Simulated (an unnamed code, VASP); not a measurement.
Mg4Ti3N4: VASP beside the unnamed code

```xyz
11
Lattice="5.1210 0.0000 0.0000 0.0000 5.1210 0.0000 0.0000 0.0000 5.1210" Properties=species:S:1:pos:R:3 pbc="T T T"
Mg    1.4938    1.4938    1.4938
Mg    1.4938    3.6272    3.6272
Mg    3.6272    1.4938    3.6272
Mg    3.6272    3.6272    1.4938
Ti    0.0000    0.0000    2.5605
Ti    2.5605    0.0000    0.0000
Ti    0.0000    2.5605    0.0000
N     1.2582    1.2582    3.8628
N     3.8628    3.8628    3.8628
N     1.2582    3.8628    1.2582
N     3.8628    1.2582    1.2582
```

Alike in both runs: task relaxation of cell and atoms; functional PBE; k mesh 4 × 4 × 4; occupations gaussian, width 0.1 eV; collinear spin.

|  | VASP | unnamed code |
| --- | --- | --- |
| version | VASP 6.6.1 | unnamed code |
| potentials or method | VASP PAW PBE potentials, release 64 (Mg, Ti_sv, N) | scalar-relativistic, plane waves, PAW |
| plane-wave cutoff (eV) | 600 | 420 |
| valence electrons in the cell | 64 | 96 |

```tsv
	VASP	unnamed code	unnamed code less VASP
gap on the k mesh at the Fermi level, each at its own relaxed structure (eV)	none	none	-
net moment per atom (μB)	0.00	0.00	0.000
relaxed volume (Å³/atom)	13.21	13.39	+0.185
relaxed length of the cell vector where the two differ most in proportion (Å)	5.257	5.852	+0.5953
```

A gap of «none» marks a metal or a gap that the smearing closes. One of these differences is far larger than is usual between the two programs; its cause wasn't traced. VASP's potentials hold 64 valence electrons a cell and the unnamed code's 96, so a difference there can come from the potentials and not from the codes. The unnamed code's warnings: seeded moment not kept.

Time and hardware:

- unnamed code: 15 min of wall time on 1 thread of an Intel Xeon at 2.7 GHz, started by `dft run input.yaml --threads 1 --pin off --max-ram 2560MiB --backend cpu --events-out ev --progress --plain --runs-dir out`.

Each run was timed once on a shared host, so it is rough. The unnamed code's time covers its whole relaxation, of 19 steps. The unnamed code was a development build.
